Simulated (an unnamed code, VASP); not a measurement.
One calculation of SrSn2O3, two programs

INCAR

```
  PREC = Accurate
  ENCUT = 600
  EDIFF = 1E-6
  ISMEAR = 0
  SIGMA = 0.1
  LREAL = False
  LASPH = True
  NELM = 60
  ALGO = Normal
  ISIF = 3
  LWAVE = False
  LCHARG = False
  GGA = PE
  IBRION = 2
  NSW = 90
  EDIFFG = -0.04
```

Contents of KPOINTS:

```
regular mesh
0
Gamma
  4 4 4
```

POSCAR

```
SrSn2O3
1.0
   -3.3824742600      3.3824742600      3.0119748800
    3.3824742600     -3.3824742600      3.0119748800
    3.3824742600      3.3824742600     -3.0119748800
Sr Sn O
1 2 3
Direct
    0.0000000000      0.0000000000      0.0000000000
    0.7500000000      0.2500000000      0.5000000000
    0.2500000000      0.7500000000      0.5000000000
    0.5000000000      0.5000000000      0.0000000000
    0.5000000000      0.0000000000      0.5000000000
    0.0000000000      0.5000000000      0.5000000000
```

Input for the unnamed code:

```yaml
crystal:
  lattice:
    - [-3.38247426, 3.38247426, 3.01197488]
    - [3.38247426, -3.38247426, 3.01197488]
    - [3.38247426, 3.38247426, -3.01197488]
  atoms:
    - { symbol: Sr, position: [0.0, 0.0, 0.0] }
    - { symbol: Sn, position: [0.75, 0.25, 0.5] }
    - { symbol: Sn, position: [0.25, 0.75, 0.5] }
    - { symbol: O, position: [0.5, 0.5, 0.0] }
    - { symbol: O, position: [0.5, 0.0, 0.5] }
    - { symbol: O, position: [0.0, 0.5, 0.5] }
basis:
  ecutwfc: 420
kpoints:
  mp_grid: { grid: [4, 4, 4] }
hamiltonian:
  xc: pbe
scf:
  occupations: { method: gaussian, width: 0.1 }
  lower_state_search: "off"
output:
  forces: true
  stress: true
  eigenvalues: true
relax:
  adjacent_minimum: "off"
  f_tol: 0.04
  max_steps: 70
  cell: { stress_tol: 0.4 }
```

Alike in both runs: task relaxation of cell and atoms; functional PBE; k mesh 4 × 4 × 4; occupations gaussian, width 0.1 eV; no spin polarisation.

|  | VASP | unnamed code |
| --- | --- | --- |
| version | VASP 6.6.1 | unnamed code |
| potentials or method | VASP PAW PBE potentials, release 64 (Sr_sv, Sn_d, O) | scalar-relativistic, plane waves, PAW |
| plane-wave cutoff (eV) | 600 | 420 |
| valence electrons in the cell | 56 | 56 |

|  | VASP | unnamed code | unnamed code less VASP |
| --- | --- | --- | --- |
| gap on the k mesh at the Fermi level, each at its own relaxed structure (eV) | none | none | - |
| relaxed volume (Å³/atom) | 18.32 | 18.39 | +0.077 |
| relaxed length of the cell vector where the two differ most in proportion (Å) | 5.632 | 5.785 | +0.1539 |

A gap of «none» marks a metal or a gap that the smearing closes.

Noted on VASP's run: the volume moved by over 15 %.

Time and hardware:

- unnamed code: 162 s of wall time on 1 thread of an AMD EPYC (Zen 3), started by `dft run input.yaml --threads 1 --pin off --max-ram 2560MiB --backend cpu --events-out ev --progress --plain --runs-dir out`.

Each time is that of a single run on a shared host, so it is rough. The unnamed code's time covers its whole relaxation, of 22 steps. The unnamed code was a development build.
